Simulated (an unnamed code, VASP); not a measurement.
# Co in VASP and in the unnamed code

```
Co
1.0
     2.45642    0.00000    0.00000
    -1.22821    2.12732    0.00000
     0.00000    0.00000    4.16788
Co
2
Cartesian
  0.0000 1.4182 1.0420
  1.2282 0.7091 3.1259
```

Change from the starting cell: strain +0.000 along x and y, +0.050 along z, atoms carried along.

Alike in both runs: task single point; functional PBEsol; k mesh 30 × 30 × 16; occupations gaussian, width 0.15 eV; collinear spin.

|  | VASP | unnamed code |
| --- | --- | --- |
| version | VASP 6.6.1 | unnamed code |
| potentials or method | VASP PAW PBE potentials, release 64 (Co) | scalar-relativistic, plane waves, PAW |
| plane-wave cutoff (eV) | 520 | 420 |
| valence electrons in the cell | 18 | 34 |

VASP gave:

| Item | Value |
| --- | --- |
| gap on the k mesh at the Fermi level (eV) | none |
| pressure (GPa) | -10.6 |
| traceless stress, the component that is largest in VASP (GPa) | -8.91 |
| net moment per atom (μB) | 1.61 |
| size of the moment on the site where the two differ most (μB) | 1.63 |

Task: What did the unnamed code give for the same quantities?

Result: gap on the k mesh at the Fermi level (eV): none; pressure (GPa): -10.0; traceless stress, the component that is largest in VASP (GPa): -9.10; net moment per atom (μB): 1.62; size of the moment on the site where the two differ most (μB): 1.69.

VASP's potentials were made for PBE, not for PBEsol. Site moments also hang on the region over which each program counts them. A gap of «none» marks a metal or a gap that the smearing closes. With one functional, cell and mesh, what is left measures potentials, basis and numerics. VASP's potentials hold 18 valence electrons a cell and the unnamed code's 34, so a difference there can come from the potentials and not from the codes.

Run times:

- unnamed code: 31 s of wall time on 2 threads of an Arm Neoverse V2, started by `dft run input.yaml --threads 2 --pin off --max-ram 5120MiB --backend cpu --events-out ev --progress --plain --runs-dir out`.

Each time is that of a single run on a host shared with other jobs, which can slow it. A run may also have computed things that aren't shown. The unnamed code was a development build. These times show the scale of the cost.
